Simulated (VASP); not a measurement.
Set up this calculation in VASP 6.6.1, as the native input.

| Quantity | Value |
| --- | --- |
| Task | single point |
| Functional | LDA |
| Potentials or basis | VASP PAW LDA potentials, release 64 (Sn_d, Se) |
| Cutoff | 500 eV |
| k mesh | 8 × 8 × 8 |
| Occupations | gaussian, width 0.02 eV |
| Spin | no spin polarisation |
| Dipole correction | no |
| Further INCAR settings | ALGO = Normal; EDIFF = 1e-06; NBANDS = 17 |

The structure of SnSe lies in POSCAR:

```
SnSe
1.0
    0.0000000000      2.9466477708      2.9466477708
    2.9466477708      0.0000000000      2.9466477708
    2.9466477708      2.9466477708      0.0000000000
Sn Se
1 1
Direct
    0.0000000000      0.0000000000      0.0000000000
    0.5000000000      0.5000000000      0.5000000000
```

These files were run (other wordings do the same):

INCAR

```
SYSTEM = SnSe
PREC = Accurate ; ENCUT = 500
EDIFF = 1E-6 ; ISMEAR = 0
SIGMA = 0.02 ; LREAL = .FALSE.
LASPH = .TRUE. ; NELM = 120
ALGO = Normal ; ISIF = 2
LWAVE = .FALSE. ; LCHARG = .FALSE.
GGA = CA ; NBANDS = 17
GGA_COMPAT = .FALSE.
```

KPOINTS

```
Automatic mesh
0
G
  8 8 8
  0 0 0
```

Potentials or basis: VASP PAW LDA potentials, release 64 (Sn_d, Se).

Run with:

```bash
$ cat potpaw_LDA.64/Sn_d/POTCAR potpaw_LDA.64/Se/POTCAR > POTCAR
$ mpirun -np 1 vasp_std > vasp.out
```

It gave:

```
Pressure               : 0.1 GPa
Band gap on the k mesh : 0.77 eV (least direct gap 0.92 eV)
```

Caveat: semilocal functionals underestimate gaps, and a narrow one can read as zero; spin-orbit coupling is left out, which moves the levels of the heavy elements.

Wall time 18 s on 1 thread of Intel(R) Xeon(R) Processor (Emerald Rapids) (shared host), peak memory 0.16 GiB.
